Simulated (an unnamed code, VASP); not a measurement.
**Two plane-wave programs on CaO**

Contents of INCAR:

```
ALGO = Normal ; EDIFF = 1E-6
ENCUT = 520 ; GGA = PE
ISIF = 2 ; ISMEAR = -1
LASPH = True ; LCHARG = False
LREAL = False ; LWAVE = False
NBANDS = 15 ; NELM = 60
PREC = Accurate ; SIGMA = 0.02
```

The input KPOINTS:

```
k-points
0
Gamma
  8 8 8
```

POSCAR

```
CaO
1.0
    2.9136605206      0.0000000000      0.0000000000
    0.0000000000      2.9136605206      0.0000000000
    0.0000000000      0.0000000000      2.9136605206
Ca O
1 1
Direct
    0.0000000000      0.0000000000      0.0000000000
    0.5000000000      0.5000000000      0.5000000000
```

Input for the unnamed code:

```yaml
crystal:
  lattice:
    - [2.9136605206, 0.0, 0.0]
    - [0.0, 2.9136605206, 0.0]
    - [0.0, 0.0, 2.9136605206]
  atoms:
    - { symbol: Ca, position: [0.0, 0.0, 0.0] }
    - { symbol: O, position: [0.5, 0.5, 0.5] }
kpoints:
  mp_grid: { grid: [8, 8, 8] }
  band_path:
    path:
      - [0.0, 0.0, 0.0]
      - [0.0, 0.5, 0.0]
      - [0.5, 0.5, 0.0]
      - [0.5, 0.5, 0.5]
      - [0.0, 0.5, 0.5]
    npoints: 1
hamiltonian:
  xc: pbe
scf:
  occupations: { method: fermi_dirac, width: 0.02 }
  n_extra_bands: 4
output:
  forces: true
  stress: true
  eigenvalues: true
  write_density: true
  write_potential: true
  elf: true
  volumetric_format: npy
```

Change from the starting cell: hydrostatic strain +0.4%.

Alike in both runs: task single point; functional PBE; k mesh 8 × 8 × 8; occupations fermi-dirac, width 0.02 eV; no spin polarisation.

```csv
,VASP,unnamed code
version,VASP 6.6.1,unnamed code
potentials or method,"VASP PAW PBE potentials, release 64 (Ca_sv, O)","plane waves, PAW"
plane-wave cutoff (eV),520,420
valence electrons in the cell,16,16
```

|  | VASP | unnamed code | unnamed code less VASP |
| --- | --- | --- | --- |
| gap on the k mesh at the Fermi level (eV) | 2.76 | 2.78 | +0.014 |
| pressure (GPa) | 3.0 | 2.3 | -0.64 |

Run times:

- unnamed code: 3.1 s of wall time on 4 threads (processor not recorded), started by `dft run input.yaml --threads 4 --pin off --max-ram 3686MiB --backend cpu --events-out ev --progress --plain --runs-dir out`.

Each time is that of a single run on a shared host, so it is rough. A time includes anything else that the run computed. The unnamed code was a development build. These times show the scale of the cost.
